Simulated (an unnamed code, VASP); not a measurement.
**TiO2 in VASP and in the unnamed code**

```
CELL_PARAMETERS angstrom
-1.90865 1.90865 4.88991
1.90865 -1.90865 4.88991
1.90865 1.90865 -4.88991
ATOMIC_POSITIONS crystal
Ti 0.00000 0.00000 0.00000
Ti 0.75000 0.25000 0.50000
O 0.20523 0.20523 0.00000
O 0.95523 0.45523 0.50000
O 0.54477 0.04477 0.50000
O 0.79477 0.79477 0.00000
```

Alike in both runs: functional PBE; k mesh 8 × 8 × 8; occupations gaussian, width 0.02 eV; no spin polarisation; Hubbard terms Ti d U = 4.0 eV.

The unnamed code relaxed the structure, and its values are those at the end. VASP's run is a single point on that final structure, the one shown.

|  | VASP | unnamed code |
| --- | --- | --- |
| version | VASP 6.6.1 | unnamed code |
| potentials or method | VASP PAW PBE potentials, release 64 (Ti_sv, O) | scalar-relativistic, plane waves, PAW |
| plane-wave cutoff (eV) | 600 | 520 |
| valence electrons in the cell | 48 | 48 |

|  | VASP | unnamed code | unnamed code less VASP |
| --- | --- | --- | --- |
| gap on the k mesh at the Fermi level (eV) | 2.69 | 2.65 | -0.038 |
| least direct gap on the mesh (eV) | 2.96 | 2.91 | -0.042 |
| pressure (GPa) | 4.0 | 0.0 | -3.96 |
| rms of the force components (eV/Å) | 0.071 | 0.000 | -0.0707 |

The programs project onto different local orbitals, so the same U acts differently, and such runs can settle in different states.

Time and hardware:

- unnamed code: 36 s of wall time on 2 threads of an Arm Neoverse V1, started by `dft run input.yaml --threads 2 --pin off --max-ram 4096MiB --backend cpu --events-out ev --progress --plain --runs-dir out`.

Each run was timed once on a host shared with other jobs, which can slow it. The unnamed code's time covers its whole relaxation, of 4 steps. The unnamed code was a development build. These times show the scale of the cost.
